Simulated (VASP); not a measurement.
# InAs in VASP: further runs, part 2 of 2

VASP 6.6.1. Earlier steps stand in the parts before.

### 3 Single point, PBE+D3(BJ)

INCAR

```
  PREC = Accurate
  ENCUT = 400
  EDIFF = 1E-6
  ISMEAR = 0
  SIGMA = 0.01
  LREAL = F
  LASPH = T
  NELM = 120
  ALGO = Normal
  ISIF = 2
  LWAVE = F
  LCHARG = F
  LDIPOL = T
  IDIPOL = 3
  DIPOL = 0.5 0.5 0.500
  GGA = PE
  IVDW = 12
  NBANDS = 16
  GGA_COMPAT = F
  NELMDL = -8
```

KPOINTS

```
regular mesh
0
Gamma
  9 9 1
```

POSCAR

```
InAs
1.0
    4.2860000000      0.0000000000      0.0000000000
   -2.1430000000      3.7117848806      0.0000000000
    0.0000000000      0.0000000000     28.0000000000
In As
1 1
Direct
    0.3333333333      0.6666666667      0.5102500000
    0.6666666667      0.3333333333      0.4897500000
```

Potentials or basis: VASP PAW PBE potentials, release 64 (In_d, As).

The run is started by

```sh
> cat potpaw_PBE.64/In_d/POTCAR potpaw_PBE.64/As/POTCAR > POTCAR
> mpirun -np 1 vasp_std > vasp.out
```

OUTCAR:

```text
PREC = Accurate
   ENCUT = 400
   EDIFF = 1E-6
   ISMEAR = 0
   LREAL = F
   LASPH = T
   NELM = 120
   ISIF = 2
   GGA = PE
   IVDW = 12
   NELMDL = -8
 IVDW          = 12

 ion  position               nearest neighbor table
   1  0.333  0.667  0.510-   2 2.54   2 2.54   2 2.54
   2  0.667  0.333  0.490-   1 2.54   1 2.54   1 2.54

  LATTYP: Found a hexagonal cell.
 ALAT       =     4.2860000000
 C/A-ratio  =     6.5328978068

  Lattice vectors:

 A1 = (   4.2860000000,   0.0000000000,   0.0000000000)
 A2 = (  -2.1430000000,   3.7117848806,   0.0000000000)
 A3 = (   0.0000000000,   0.0000000000,  28.0000000000)

Analysis of symmetry for initial positions (statically):
=====================================================================
 Subroutine PRICEL returns:
 Original cell was already a primitive cell.

 Routine SETGRP: Setting up the symmetry group for a
 hexagonal supercell.

 Subroutine GETGRP returns: Found  6 space group operations
 (whereof  6 operations were pure point group operations)
 out of a pool of 24 trial point group operations.

The static configuration has the point symmetry C_3v.

Analysis of symmetry for dynamics (positions and initial velocities):
=====================================================================
 Subroutine PRICEL returns:
 Original cell was already a primitive cell.

 Routine SETGRP: Setting up the symmetry group for a
 hexagonal supercell.

 Subroutine GETGRP returns: Found  6 space group operations
 (whereof  6 operations were pure point group operations)
 out of a pool of 24 trial point group operations.

The dynamic configuration has the point symmetry C_3v.

 Subroutine INISYM returns: Found  6 space group operations
 (whereof  6 operations are pure point group operations),
 and found     1 'primitive' translations

----------------------------------------------------------------------------------------

                                     Primitive cell

  volume of cell :     445.4439

  direct lattice vectors                    reciprocal lattice vectors
     4.286000000  0.000000000  0.000000000     0.233317779  0.134706082  0.000000000
    -2.143000000  3.711784881  0.000000000     0.000000000  0.269412165  0.000000000
     0.000000000  0.000000000 28.000000000     0.000000000  0.000000000  0.035714286

  length of vectors
     4.286000000  4.286000000 28.000000000     0.269412165  0.269412165  0.035714286

  position of ions in fractional coordinates (direct lattice)
     0.333333333  0.666666667  0.510250000
     0.666666667  0.333333333  0.489750000

  ion indices of the primitive-cell ions
   primitive index   ion index
                 1           1
                 2           2

----------------------------------------------------------------------------------------

 KPOINTS: regular mesh

Automatic generation of k-mesh.
 Grid dimensions read from file:
 generate k-points for:    9    9    1

 Generating k-lattice:

  Cartesian coordinates                     Fractional coordinates (reciprocal lattice)
[... 24 lines left out ...]
  0.333333  0.111111  0.000000     12.000000
  0.444444  0.111111  0.000000      6.000000
  0.222222  0.222222  0.000000      6.000000
  0.333333  0.222222  0.000000     12.000000
  0.333333  0.333333  0.000000      2.000000
   k-points           NKPTS =     12   k-points in BZ     NKDIM =     12   number of bands    NBANDS=     16
   number of dos      NEDOS =    301   number of ions     NIONS =      2
   total plane-waves  NPLWV = 150528
   dimension x,y,z NGX =    28 NGY =   28 NGZ =  192
   dimension x,y,z NGXF=    56 NGYF=   56 NGZF=  384
   ions per type =               1   1
   NGX,Y,Z   is equivalent  to a cutoff of  10.86, 10.86, 11.40 a.u.
   NGXF,Y,Z  is equivalent  to a cutoff of  21.72, 21.72, 22.80 a.u.
 SYSTEM =  unknown system
   PREC   = accura    normal or accurate (medium, high low for compatibility)
   ISTART =      0    job   : 0-new  1-cont  2-samecut
   ICHARG =      2    charge: 1-file 2-atom 10-const
   ISPIN  =      1    spin polarized calculation?
   LNONCOLLINEAR =      F non collinear calculations
   LSORBIT =      F    spin-orbit coupling
   LASPH  =      T    aspherical Exc in radial PAW
   ENCUT  =  400.0 eV  29.40 Ry    5.42 a.u.   6.99  6.99 45.66*2*pi/ulx,y,z
   NELM   =    120;   NELMIN=  2; NELMDL= -8     # of ELM steps
   EDIFF  = 0.1E-05   stopping-criterion for ELM
   LREAL  =      F    real-space projection
   EDIFFG = 0.1E-04   stopping-criterion for IOM
   NSW    =      0    number of steps for IOM
   IBRION =     -1    ionic relax: 0-MD 1-quasi-New 2-CG
   NFREE  =      0    steps in history (QN), initial steepest desc. (CG)
   ISIF   =      2    stress and relaxation
   ISYM   =      2    0-nonsym 1-usesym 2-fastsym
   POTIM  = 0.5000    time-step for ionic-motion
   TEBEG  =    0.0;   TEEND  =   0.0 temperature during run
   PSTRESS=    0.0 pullay stress
   NELECT =      18.0000    total number of electrons
   NUPDOWN=      -1.0000    fix difference up-down
   EMIN   =  10.00;   EMAX   =-10.00  energy-range for DOS
   EFERMI =   0.00;   METHOD = LEGACY
   ISMEAR =     0;   SIGMA  =   0.01  broadening in eV -4-tet -1-fermi 0-gaus
   EFERMI_NEDOS =   21; number of points for ismear=-14 and -15
   IALGO  =     38    algorithm
   IMIX   =      4    mixing-type and parameters
     AMIX     =   0.40;   BMIX     =  1.00
     AMIX_MAG =   1.60;   BMIX_MAG =  1.00
  volume/ion in A,a.u.               =     222.72      1503.00
  Fermi-wavevector in a.u.,A,eV,Ry     =   0.561782  1.061614  4.293989  0.315599
  Thomas-Fermi vector in A             =   1.598225
   LORBIT       =      0    0 simple, 1 ext, 2 COOP (PROOUT), +10 PAW based schemes
   GGA     = PE    functional components
   LHFCALC =     F    Hartree Fock is set to
   AEXX    =    0.0000 exact exchange contribution
   IVDW    =    12    specifies the selected vdW correction
   LEPSILON=     F    determine dielectric tensor
   LRPA    =     F    only Hartree local field effects (RPA)
 non-spin polarized calculation
 Gauss-broadening in eV      SIGMA  =   0.01
  energy-cutoff  :      400.00
  volume of cell :      445.44
 maximum number of plane-waves:      8149
 NGX is ok and might be reduce to    28
   NGX = 13   NGY = 13   NGZ = 91

 dipolmoment           0.000000      0.000000      0.000004 electrons x Angstroem

 number of electron      17.9999986 magnetization

 dipolmoment           0.000000      0.000000     -0.075373 electrons x Angstroem

 Free energy of the ion-electron system (eV)
  ---------------------------------------------------
  ext. energy  EPLUGINS =         0.00000000
  ---------------------------------------------------
  free energy    TOTEN  =        -6.87894997 eV

  energy without entropy =       -6.87894997  energy(sigma->0) =       -6.87894997

 E-fermi :  -3.8612     XC(G=0):  -1.5840

 val. band max:       -3.9099373026   @ k =   0.3333   0.3333   0.0000
 cond. band min:      -3.0766609594   @ k =   0.0000   0.0000   0.0000
 fundamental gap:      0.8332763433
 Fermi energy:        -3.8611607182

 k-point     1 :       0.0000    0.0000    0.0000
  band No.  band energies     occupation
      1     -18.0904      2.00000
      2     -17.9625      2.00000
      3     -17.9625      2.00000
      4     -17.8672      2.00000
      5     -17.8672      2.00000
      6     -14.4804      2.00000
[... 205 lines left out ...]
      3     -17.9367      2.00000
      4     -17.8784      2.00000
      5     -17.8418      2.00000
      6     -13.1194      2.00000
[... 8 lines left out ...]
     15       3.6420      0.00000
     16       3.7673      0.00000

------------------------ aborting loop because EDIFF is reached ----------------------------------------

 vacuum level on the upper side and lower side of the slab       (xc-potential included)        -0.426         0.414

 Edisp (eV)   -0.27446

 E8    (eV) :    -0.1354

  FORCE on cell =-STRESS in cart. coord.  units (eV):
  Direction    XX          YY          ZZ          XY          YZ          ZX
  --------------------------------------------------------------------------------------
  -------------------------------------------------------------------------------------
  Total       1.15885     1.15885     0.14556    -0.00000    -0.00000     0.00000
  in kB       4.16816     4.16816     0.52356    -0.00000    -0.00000     0.00000
  external pressure =        2.95 kB  Pullay stress =        0.00 kB

 VOLUME and BASIS-vectors are now :
 -----------------------------------------------------------------------------
  energy-cutoff  :      400.00
  volume of cell :      445.44
      direct lattice vectors                 reciprocal lattice vectors
     4.286000000  0.000000000  0.000000000     0.233317779  0.134706082  0.000000000
    -2.143000000  3.711784881  0.000000000     0.000000000  0.269412165  0.000000000
     0.000000000  0.000000000 28.000000000     0.000000000  0.000000000  0.035714286

 POSITION                                       TOTAL-FORCE (eV/Angst)
 -----------------------------------------------------------------------------------
     -0.00000      2.47452     14.28700         0.000000     -0.000000      0.287365
      2.14300      1.23726     13.71300        -0.000000      0.000000     -0.287365
 -----------------------------------------------------------------------------------
    total drift:                                0.000000      0.000000     -0.000831

  FREE ENERGIE OF THE ION-ELECTRON SYSTEM (eV)
  ---------------------------------------------------
  free  energy   TOTEN  =        -7.1534070315 eV

  energy  without entropy=       -7.1534070315  energy(sigma->0) =       -7.15340703

 vacuum level on the upper side and lower side of the slab         0.689         1.548
```

Run time: 76 s. Hardware: 1 thread of Intel Xeon 6975P-C (Granite Rapids), shared host; peak memory 0.4 GiB.

Results:

- Free energy: -7.1534 eV
- Largest force: 0.287 eV/Å
- Band gap on the k mesh: 0.83 eV (least direct gap 0.89 eV)
- Dispersion energy per atom: -0.137 eV

Forces on the atoms (eV/Å):
```
In   0.000  0.000  0.287
As   0.000  0.000 -0.287
```

Levels at points of the mesh, in eV from the valence-band top:
| k point | band 6 | band 7 | band 8 | band 9 | band 10 | band 11 | band 12 | band 13 |
| --- | --- | --- | --- | --- | --- | --- | --- | --- |
| (0.00, 0.00, 0.00) | -10.57 | -2.17 | -0.05 | -0.05 | 0.83 | 3.39 | 4.71 | 5.03 |

Caveat: spin-orbit coupling is left out, which moves the levels of the heavy elements.

### 4 Single point, PBE+D3(BJ)

INCAR

```
PREC     = Accurate       # precision mode
ENCUT    = 400            # plane-wave cutoff, eV
EDIFF    = 1E-6           # SCF threshold, eV
ISMEAR   = 0              # smearing method
SIGMA    = 0.01           # smearing width, eV
LREAL    = False          # projectors in reciprocal space
LASPH    = True           # aspherical terms in the spheres
NELM     = 120            # most SCF steps
ALGO     = Normal         # electronic algorithm
ISIF     = 2              # what is computed and relaxed
LWAVE    = False          # write WAVECAR
LCHARG   = True           # write CHGCAR
LDIPOL   = True         
IDIPOL   = 3            
DIPOL    = 0.5 0.5 0.500
GGA      = PE             # functional
IVDW     = 12             # dispersion correction
LELF     = True           # ELF
LVHAR    = True         
LVACPOTAV= True         
NBANDS   = 16             # bands
GGA_COMPAT= False        
NELMDL   = -8
```

KPOINTS is that of step 3.

POSCAR

```
InAs
1.0
    4.2860000000      0.0000000000      0.0000000000
   -2.1430000000      3.7117848806      0.0000000000
    0.0000000000      0.0000000000     28.0000000000
In As
1 1
Direct
    0.3333333333      0.6666666667      0.5153750000
    0.6666666667      0.3333333333      0.4846250000
```

The run is started by

```sh
> cat potpaw_PBE.64/In_d/POTCAR potpaw_PBE.64/As/POTCAR > POTCAR
> mpirun -np 1 vasp_std > vasp.out
```

Wall time 79 s (1 thread of Intel Xeon 6975P-C (Granite Rapids), shared host); peak memory 0.4 GiB.

It converged, with:

```yaml
Free_energy: -7.1370 eV
Largest_force: 0.485 eV/Å
Band_gap_on_the_k_mesh: 1.01 eV
Dispersion_energy_per_atom: -0.136 eV
```

Forces in eV/Å, atoms in the order of the input:
```
In   0.000  0.000 -0.485
As   0.000  0.000  0.485
```

Levels at points of the mesh, in eV from the valence-band top:
```tsv
k point	band 6	band 7	band 8	band 9	band 10	band 11	band 12	band 13
(0.00, 0.00, 0.00)	-10.60	-2.91	0.00	0.00	1.01	2.52	4.06	4.51
```

Caveat: spin-orbit coupling is left out, which moves the levels of the heavy elements.

### 5 Single point, PBE+D3(BJ)

INCAR

```
SYSTEM = InAs
PREC = Accurate ; ENCUT = 400
EDIFF = 1E-6 ; ISMEAR = 0
SIGMA = 0.01 ; LREAL = .False.
LASPH = .True. ; NELM = 120
ALGO = Normal ; ISIF = 2
LWAVE = .False. ; LCHARG = .False.
LDIPOL = .True. ; IDIPOL = 3
DIPOL = 0.5 0.5 0.500 ; GGA = PE
IVDW = 12 ; NBANDS = 16
GGA_COMPAT = .False. ; NELMDL = -8
```

KPOINTS

```
regular mesh
0
Gamma
  9 9 1
  0 0 0
```

POSCAR

```
InAs
1.0
    4.2860000000      0.0000000000      0.0000000000
   -2.1430000000      3.7117848806      0.0000000000
    0.0000000000      0.0000000000     28.0000000000
In As
1 1
Direct
    0.3333333333      0.6666666667      0.5025535714
    0.6666666667      0.3333333333      0.4974464286
```

The run is started by

```sh
> cat potpaw_PBE.64/In_d/POTCAR potpaw_PBE.64/As/POTCAR > POTCAR
> mpirun -np 1 vasp_std > vasp.out
```

It took 64 s on 1 thread of Intel Xeon 6975P-C (Granite Rapids), shared host; peak memory 0.4 GiB.

Results (log left out):

| Quantity | Value |
| --- | --- |
| Free energy | -6.9822 eV |
| Largest force | 0.260 eV/Å |
| Band gap on the k mesh | 0.06 eV (least direct gap 0.61 eV) |
| Dispersion energy per atom | -0.138 eV |

Forces in eV/Å, atoms in the order of the input:
```
In   0.000  0.000  0.260
As   0.000  0.000 -0.260
```

Levels at points of the mesh, in eV from the valence-band top:
```tsv
k point	band 5	band 6	band 7	band 8	band 9	band 10	band 11	band 12	band 13	band 14
(0.00, 0.00, 0.00)	-14.39	-10.95	-1.89	-0.55	-0.55	0.06	3.98	4.64	4.69	4.69
```

Caveat: spin-orbit coupling is left out, which moves the levels of the heavy elements.

### 6 Overview

```tsv
cell	gap on the mesh (eV)	largest force (eV/Å)
as given, atomic positions A	0.24	0.43
as given, atomic positions B	0.83	0.29
as given, atomic positions C	1.01	0.49
as given, atomic positions D	0.06	0.26
```

Alike in all rows: task single point; level PBE+D3(BJ); potentials or basis VASP PAW PBE potentials, release 64 (In_d, As); no spin polarisation; k mesh 9 × 9 × 1; cutoff (eV) 400; smearing gaussian 0.01 eV.

Caveats: spin-orbit coupling is left out, which moves the levels of the heavy elements.

Absolute energies hang on the potentials; compare differences alone.
